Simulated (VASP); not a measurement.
# CS2 in VASP: further runs

Runs on CS2. Level: PBE+D3(BJ). Tasks: single point.

All numbers are computed with VASP 6.6.1; they aren't measurements. Logs are shortened: lines on timing, memory, paths and dates and some standing lists are left out, and cuts for length are marked.

### 1 The cell of the first run

The cell holds a disordered packing, 30 atoms: a = 10.000 Å, b = 10.000 Å, c = 10.000 Å, α = 90.00°, β = 90.00°, γ = 90.00°.

### 2 Single point, PBE+D3(BJ)

File INCAR:

```
SYSTEM = CS2
ALGO = Normal
EDIFF = 1E-6
ENCUT = 520
GGA = PE
GGA_COMPAT = .False.
ISIF = 2
ISMEAR = -1
IVDW = 12
LASPH = .True.
LCHARG = .False.
LREAL = .False.
LWAVE = .False.
NBANDS = 101
NELM = 120
PREC = Accurate
SIGMA = 0.05
```

File KPOINTS:

```
k-points
0
Gamma
  1 1 1
  0 0 0
```

File POSCAR:

```
CS2
1.0
   10.0000000000      0.0000000000      0.0000000000
    0.0000000000     10.0000000000      0.0000000000
    0.0000000000      0.0000000000     10.0000000000
S C
20 10
Direct
    0.2101000000      0.5890400000      0.9281700000
    0.0877700000      0.6856700000      0.6579300000
    0.7801200000      0.9030400000      0.6511600000
    1.0208600000      1.0755000000      0.5287400000
    0.8512000000      0.4504400000      1.0093300000
    0.9187100000      0.3639100000      0.7143300000
    0.5172600000     -0.1802600000     -0.1499100000
    0.6039600000     -0.0019900000      0.0974600000
    0.6933400000      0.2727300000      0.4973900000
    0.9129300000      0.2461200000      0.2765500000
    0.1034000000      0.9837400000      0.2203400000
   -0.0450200000      0.9103900000     -0.0396100000
    0.5059500000      0.6651400000      0.5022600000
    0.5673500000      0.6130800000      0.2011300000
    0.4626000000      0.2482900000      0.8537100000
    0.2319100000      0.3440100000      0.6741200000
    0.3846000000      0.0217200000      0.5228200000
    0.3863800000      0.1663700000      0.2467600000
    0.1442900000      0.5584500000      0.2977200000
   -0.1183500000      0.6775800000      0.4188000000
    0.1525000000      0.6364400000      0.7945700000
    0.9052100000      0.9897900000      0.6043800000
    0.8961100000      0.4062800000      0.8588000000
    0.5504400000     -0.0847900000     -0.0328400000
    0.8022200000      0.2506400000      0.3953300000
    0.0295900000      0.9558500000      0.0909900000
    0.5535500000      0.6365500000      0.3557100000
    0.3486800000      0.2874600000      0.7561100000
    0.3726000000      0.0950400000      0.3863000000
    0.0117500000      0.6174600000      0.3638000000
```

Potentials or basis: VASP PAW PBE potentials, release 64 (S, C).

Launch:

```
$ cat potpaw_PBE.64/S/POTCAR potpaw_PBE.64/C/POTCAR > POTCAR
$ mpirun -np 1 vasp_gam > vasp.out
```

OUTCAR:

```text
SYSTEM = CS2
   EDIFF = 1E-6
   ENCUT = 520
   GGA = PE
   ISIF = 2
   ISMEAR = -1
   IVDW = 12
   LASPH = .True.
   LREAL = .False.
   NELM = 120
   PREC = Accurate
 IVDW          = 12

 ion  position               nearest neighbor table
   1  0.210  0.589  0.928-  21 1.53
   2  0.088  0.686  0.658-  21 1.59
   3  0.780  0.903  0.651-  22 1.59
   4  0.021  0.075  0.529-  22 1.63
   5  0.851  0.450  0.009-  23 1.63
   6  0.919  0.364  0.714-  23 1.52
[... 12 lines left out ...]
  19  0.144  0.558  0.298-  30 1.59
  20  0.882  0.678  0.419-  30 1.54
  21  0.153  0.636  0.795-   1 1.53   2 1.59
  22  0.905  0.990  0.604-   3 1.59   4 1.63
  23  0.896  0.406  0.859-   6 1.52   5 1.63
  24  0.550  0.915  0.967-   7 1.55   8 1.63
  25  0.802  0.251  0.395-   9 1.51  10 1.62
  26  0.030  0.956  0.091-  11 1.52  12 1.57
  27  0.554  0.637  0.356-  13 1.57  14 1.57
  28  0.349  0.287  0.756-  16 1.53  15 1.55
  29  0.373  0.095  0.386-  17 1.55  18 1.57
  30  0.012  0.617  0.364-  20 1.54  19 1.59

  LATTYP: Found a simple cubic cell.
 ALAT       =    10.0000000000

  Lattice vectors:

 A1 = (  10.0000000000,   0.0000000000,   0.0000000000)
 A2 = (   0.0000000000,  10.0000000000,   0.0000000000)
 A3 = (   0.0000000000,   0.0000000000,  10.0000000000)

Analysis of symmetry for initial positions (statically):
=====================================================================
 Subroutine PRICEL returns:
 Original cell was already a primitive cell.

 Routine SETGRP: Setting up the symmetry group for a
 simple cubic supercell.

 Subroutine GETGRP returns: Found  1 space group operations
 (whereof  1 operations were pure point group operations)
 out of a pool of 48 trial point group operations.

The static configuration has the point symmetry C_1 .

Analysis of symmetry for dynamics (positions and initial velocities):
=====================================================================
 Subroutine PRICEL returns:
 Original cell was already a primitive cell.

 Routine SETGRP: Setting up the symmetry group for a
 simple cubic supercell.

 Subroutine GETGRP returns: Found  1 space group operations
 (whereof  1 operations were pure point group operations)
 out of a pool of 48 trial point group operations.

The dynamic configuration has the point symmetry C_1 .

 Subroutine INISYM returns: Found  1 space group operations
 (whereof  1 operations are pure point group operations),
 and found     1 'primitive' translations

----------------------------------------------------------------------------------------

                                     Primitive cell

  volume of cell :    1000.0000

  direct lattice vectors                    reciprocal lattice vectors
    10.000000000  0.000000000  0.000000000     0.100000000  0.000000000  0.000000000
     0.000000000 10.000000000  0.000000000     0.000000000  0.100000000  0.000000000
     0.000000000  0.000000000 10.000000000     0.000000000  0.000000000  0.100000000

  length of vectors
    10.000000000 10.000000000 10.000000000     0.100000000  0.100000000  0.100000000

  position of ions in fractional coordinates (direct lattice)
     0.210100000  0.589040000  0.928170000
     0.087770000  0.685670000  0.657930000
     0.780120000  0.903040000  0.651160000
     0.020860000  0.075500000  0.528740000
     0.851200000  0.450440000  0.009330000
     0.918710000  0.363910000  0.714330000
[... 22 lines left out ...]
     0.372600000  0.095040000  0.386300000
     0.011750000  0.617460000  0.363800000

  ion indices of the primitive-cell ions
   primitive index   ion index
                 1           1
                 2           2
                 3           3
                 4           4
                 5           5
                 6           6
[... 22 lines left out ...]
                29          29
                30          30

----------------------------------------------------------------------------------------

 KPOINTS: k-points

Automatic generation of k-mesh.
 Grid dimensions read from file:
 generate k-points for:    1    1    1

 Generating k-lattice:

  Cartesian coordinates                     Fractional coordinates (reciprocal lattice)
     0.100000000  0.000000000  0.000000000     1.000000000  0.000000000  0.000000000
     0.000000000  0.100000000  0.000000000     0.000000000  1.000000000  0.000000000
     0.000000000  0.000000000  0.100000000     0.000000000  0.000000000  1.000000000

  Length of vectors
     0.100000000  0.100000000  0.100000000

  Shift w.r.t. Gamma in fractional coordinates (k-lattice)
     0.000000000  0.000000000  0.000000000

 Subroutine IBZKPT returns following result:
 ===========================================

 Found      1 irreducible k-points:

 Following reciprocal coordinates:
            Coordinates               Weight
  0.000000  0.000000  0.000000      1.000000
   k-points           NKPTS =      1   k-points in BZ     NKDIM =      1   number of bands    NBANDS=    101
   number of dos      NEDOS =    301   number of ions     NIONS =     30
   total plane-waves  NPLWV = 512000
   dimension x,y,z NGX =    80 NGY =   80 NGZ =   80
   dimension x,y,z NGXF=   160 NGYF=  160 NGZF=  160
   ions per type =              20  10
   NGX,Y,Z   is equivalent  to a cutoff of  13.30, 13.30, 13.30 a.u.
   NGXF,Y,Z  is equivalent  to a cutoff of  26.60, 26.60, 26.60 a.u.
 SYSTEM =  CS2
   PREC   = accura    normal or accurate (medium, high low for compatibility)
   ISTART =      0    job   : 0-new  1-cont  2-samecut
   ICHARG =      2    charge: 1-file 2-atom 10-const
   ISPIN  =      1    spin polarized calculation?
   LNONCOLLINEAR =      F non collinear calculations
   LSORBIT =      F    spin-orbit coupling
   LASPH  =      T    aspherical Exc in radial PAW
   ENCUT  =  520.0 eV  38.22 Ry    6.18 a.u.  18.59 18.59 18.59*2*pi/ulx,y,z
   NELM   =    120;   NELMIN=  2; NELMDL= -5     # of ELM steps
   EDIFF  = 0.1E-05   stopping-criterion for ELM
   LREAL  =      F    real-space projection
   EDIFFG = 0.1E-04   stopping-criterion for IOM
   NSW    =      0    number of steps for IOM
   IBRION =     -1    ionic relax: 0-MD 1-quasi-New 2-CG
   NFREE  =      0    steps in history (QN), initial steepest desc. (CG)
   ISIF   =      2    stress and relaxation
   ISYM   =      2    0-nonsym 1-usesym 2-fastsym
   POTIM  = 0.5000    time-step for ionic-motion
   TEBEG  =    0.0;   TEEND  =   0.0 temperature during run
   PSTRESS=    0.0 pullay stress
   NELECT =     160.0000    total number of electrons
   NUPDOWN=      -1.0000    fix difference up-down
   EMIN   =  10.00;   EMAX   =-10.00  energy-range for DOS
   EFERMI =   0.00;   METHOD = LEGACY
   ISMEAR =    -1;   SIGMA  =   0.05  broadening in eV -4-tet -1-fermi 0-gaus
   EFERMI_NEDOS =   21; number of points for ismear=-14 and -15
   IALGO  =     38    algorithm
   IMIX   =      4    mixing-type and parameters
     AMIX     =   0.40;   BMIX     =  1.00
     AMIX_MAG =   1.60;   BMIX_MAG =  1.00
  volume/ion in A,a.u.               =      33.33       224.94
  Fermi-wavevector in a.u.,A,eV,Ry     =   0.888754  1.679501 10.747016  0.789883
  Thomas-Fermi vector in A             =   2.010225
   LORBIT       =      0    0 simple, 1 ext, 2 COOP (PROOUT), +10 PAW based schemes
   GGA     = PE    functional components
   LHFCALC =     F    Hartree Fock is set to
   AEXX    =    0.0000 exact exchange contribution
   IVDW    =    12    specifies the selected vdW correction
   LEPSILON=     F    determine dielectric tensor
   LRPA    =     F    only Hartree local field effects (RPA)
 non-spin polarized calculation
  energy-cutoff  :      520.00
  volume of cell :     1000.00
 maximum number of plane-waves:     13481
 NGX is ok and might be reduce to    80

 number of electron     160.0000000 magnetization

 Free energy of the ion-electron system (eV)
  ---------------------------------------------------
  ext. energy  EPLUGINS =         0.00000000
  ---------------------------------------------------
  free energy    TOTEN  =      -164.72414414 eV

  energy without entropy =     -164.72414414  energy(sigma->0) =     -164.72414414

 E-fermi :  -0.1350     XC(G=0):  -6.4159

 val. band max:       -1.3971990455   @ k =   0.0000   0.0000   0.0000
 cond. band min:       1.2043244028   @ k =   0.0000   0.0000   0.0000
 fundamental gap:      2.6015234483
 Fermi energy:        -0.1349960491

 k-point     1 :       0.0000    0.0000    0.0000
  band No.  band energies     occupation
      1     -16.8029      2.00000
      2     -16.7415      2.00000
      3     -16.7259      2.00000
      4     -16.6913      2.00000
      5     -16.6669      2.00000
      6     -16.5744      2.00000
[... 84 lines left out ...]
     91       1.8550      0.00000
     92       1.8854      0.00000
 [bands above 92 left out]

------------------------ aborting loop because EDIFF is reached ----------------------------------------

 Edisp (eV)   -3.62232

 E8    (eV) :    -1.2190

  FORCE on cell =-STRESS in cart. coord.  units (eV):
  Direction    XX          YY          ZZ          XY          YZ          ZX
  --------------------------------------------------------------------------------------
  -------------------------------------------------------------------------------------
  Total      -2.86304    -3.10078    -5.32881    -4.45930     0.46360     5.08848
  in kB      -4.58709    -4.96800    -8.53770    -7.14458     0.74277     8.15264
  external pressure =       -6.03 kB  Pullay stress =        0.00 kB

 VOLUME and BASIS-vectors are now :
 -----------------------------------------------------------------------------
  energy-cutoff  :      520.00
  volume of cell :     1000.00
      direct lattice vectors                 reciprocal lattice vectors
    10.000000000  0.000000000  0.000000000     0.100000000  0.000000000  0.000000000
     0.000000000 10.000000000  0.000000000     0.000000000  0.100000000  0.000000000
     0.000000000  0.000000000 10.000000000     0.000000000  0.000000000  0.100000000

 POSITION                                       TOTAL-FORCE (eV/Angst)
 -----------------------------------------------------------------------------------
      2.10100      5.89040      9.28170         0.499400     -0.332431      1.104660
      0.87770      6.85670      6.57930         0.800885     -0.398368      1.367379
      7.80120      9.03040      6.51160         1.293344      1.002625     -0.185769
      0.20860      0.75500      5.28740        -1.814518     -1.764581      1.962129
      8.51200      4.50440      0.09330         0.998603     -0.679684     -2.392818
      9.18710      3.63910      7.14330         0.259879     -0.379514     -1.208929
[... 22 lines left out ...]
      3.72600      0.95040      3.86300         0.805157      0.439395     -0.709494
      0.11750      6.17460      3.63800         1.897113     -0.866287     -1.403090
 -----------------------------------------------------------------------------------
    total drift:                               -0.000126     -0.000189      0.000728

  FREE ENERGIE OF THE ION-ELECTRON SYSTEM (eV)
  ---------------------------------------------------
  free  energy   TOTEN  =      -168.3464640532 eV

  energy  without entropy=     -168.3464640531  energy(sigma->0) =     -168.34646405
```

Run time: 3.1 min. Hardware: 1 thread of Intel Xeon 8481C, shared host; peak memory 0.89 GiB.

Results:

```
Free energy                : -168.3465 eV
Pressure                   : -0.6 GPa
Largest force              : 4.855 eV/Å
Dispersion energy per atom : -0.121 eV
```

Forces on the atoms (eV/Å):
```
S    0.499 -0.332  1.105
S    0.801 -0.398  1.367
S    1.293  1.003 -0.186
S   -1.815 -1.765  1.962
S    0.999 -0.680 -2.393
S    0.260 -0.380 -1.209
S   -0.437 -0.022 -0.242
S   -0.968 -1.473 -2.622
S   -1.704  0.030  1.654
S   -1.860  0.094  1.760
S    0.997  0.368  1.617
S    0.207  0.417  0.302
S    0.531 -0.169 -0.221
S    0.365  0.004  0.640
S    0.519 -0.368  0.176
S   -0.473  0.011 -0.934
S   -0.275 -0.130  0.071
S   -0.497 -0.057  0.864
S   -1.172  0.560  0.738
S   -0.740  0.232  0.232
C   -1.005  0.970 -2.005
C    0.652  0.599 -1.416
C   -1.541  1.140  3.776
C    1.531  1.293  2.819
C    3.060  0.230 -3.762
C   -1.208 -1.118 -2.106
C   -1.005  0.082 -0.441
C    0.282  0.284  0.567
C    0.805  0.439 -0.709
C    1.897 -0.866 -1.403
```

Stress tensor (GPa, compression positive):
```
-0.46 -0.71  0.82
-0.71 -0.50  0.07
 0.82  0.07 -0.85
```

Levels at points of the mesh, in eV from the Fermi level:
```tsv
k point	band 76	band 77	band 78	band 79	band 80	band 81	band 82	band 83	band 84	band 85
(0.00, 0.00, 0.00)	-1.60	-1.57	-1.49	-1.42	-1.26	1.34	1.37	1.56	1.64	1.72
```

Caveat: the k points lie up to 0.63 Å⁻¹ apart; the atoms stand as in a frame of molecular dynamics.

### 3 Single point, PBE+D3(BJ)

File INCAR:

```
PREC     = Accurate       # precision mode
ENCUT    = 520            # plane-wave cutoff, eV
EDIFF    = 1E-6           # SCF threshold, eV
ISMEAR   = -1             # smearing method
SIGMA    = 0.05           # smearing width, eV
LREAL    = F              # projectors in reciprocal space
LASPH    = T              # aspherical terms in the spheres
NELM     = 120            # most SCF steps
ALGO     = Normal         # electronic algorithm
ISIF     = 2              # what is computed and relaxed
LWAVE    = F              # write WAVECAR
LCHARG   = F              # write CHGCAR
GGA      = PE             # functional
IVDW     = 12             # dispersion correction
NBANDS   = 101            # bands
GGA_COMPAT= F
```

File KPOINTS:

```
Automatic mesh
0
Gamma
  1 1 1
```

File POSCAR:

```
CS2
1.0
   10.0000000000      0.0000000000      0.0000000000
    0.0000000000     10.0000000000      0.0000000000
    0.0000000000      0.0000000000     10.0000000000
S C
20 10
Direct
    0.1270900000      0.5579900000      0.9093700000
    0.1219000000      0.7780700000      0.6919900000
    0.7697500000      0.8922500000      0.6461400000
    1.0178800000      1.0803700000      0.5923900000
    0.7974400000      0.4392100000      1.0256700000
    0.8478400000      0.4022800000      0.7254900000
    0.4787700000     -0.1214500000     -0.1407700000
    0.6084700000      0.0195400000      0.0997500000
    0.6445800000      0.2647500000      0.4757100000
    0.8932100000      0.2791100000      0.2924900000
    0.2067100000      0.8682500000      0.1983100000
   -0.0707000000      0.8662800000      0.0474200000
    0.5731400000      0.5978700000      0.5292500000
    0.5570900000      0.6247600000      0.2206400000
    0.4955600000      0.2352100000      0.7881900000
    0.3030300000      0.3905800000      0.5994600000
    0.4576700000     -0.0193300000      0.5000500000
    0.3324500000      0.1588800000      0.2825300000
    0.1642800000      0.5585400000      0.3069300000
   -0.1265100000      0.6456000000      0.3903100000
    0.1231900000      0.6724800000      0.8032900000
    0.8866000000      0.9886700000      0.6186800000
    0.8092700000      0.4199000000      0.8750000000
    0.5450200000     -0.0587100000     -0.0138100000
    0.7686500000      0.2851500000      0.3838300000
    0.0679100000      0.8696200000      0.1187900000
    0.5557200000      0.6184300000      0.3727800000
    0.3989600000      0.3131700000      0.6923000000
    0.3761500000      0.0668400000      0.4008400000
    0.0199500000      0.6036000000      0.3460400000
```

Potentials or basis: VASP PAW PBE potentials, release 64 (S, C).

Launch:

```
$ cat potpaw_PBE.64/S/POTCAR potpaw_PBE.64/C/POTCAR > POTCAR
$ mpirun -np 1 vasp_gam > vasp.out
```

It took 4 min on 1 thread of Intel Xeon 8481C, shared host; peak memory 0.86 GiB.

Results (log left out):

| Property | Result |
| --- | --- |
| Free energy | -168.9084 eV |
| Pressure | 0.1 GPa |
| Largest force | 3.209 eV/Å |
| Dispersion energy per atom | -0.123 eV |

Forces in eV/Å, atoms in the order of the input:
```
S    0.070  0.264  0.039
S    0.094  0.669 -0.653
S   -0.493 -0.233  0.097
S   -2.218 -1.243  0.331
S   -0.533  0.269  1.670
S   -0.282 -0.084 -0.293
S   -0.007 -0.289  0.256
S    0.840  0.796  1.646
S    0.221  0.310 -0.108
S    0.517  0.152 -0.298
S   -1.729  0.090 -1.215
S    0.281  0.079  0.020
S   -0.450  0.490 -1.210
S   -0.305  0.253 -1.567
S   -0.319  0.333 -0.282
S   -0.420  0.216 -0.324
S   -0.269 -0.550  0.662
S   -0.478  0.091  0.354
S   -0.352 -0.061  0.020
S    1.605 -0.255 -0.431
C    0.183 -1.156  0.688
C    2.658  1.724 -0.506
C    0.793 -0.120 -1.521
C   -0.892 -0.593 -1.850
C   -0.494 -0.767  0.298
C    1.373 -0.136  0.970
C    0.421 -0.500  2.826
C    0.525 -0.546  0.816
C    0.660  0.624 -0.937
C   -1.000  0.171  0.503
```

Stress tensor (GPa, compression positive):
```
-0.91 -0.02  0.00
-0.02  0.28  0.09
 0.00  0.09  0.84
```

Levels at points of the mesh, in eV from the Fermi level:
```csv
k point,band 78,band 79,band 80,band 81,band 82,band 83
"(0.00, 0.00, 0.00)",-1.40,-1.32,-1.20,1.53,1.63,1.63
```

Caveat: the k points lie up to 0.63 Å⁻¹ apart.
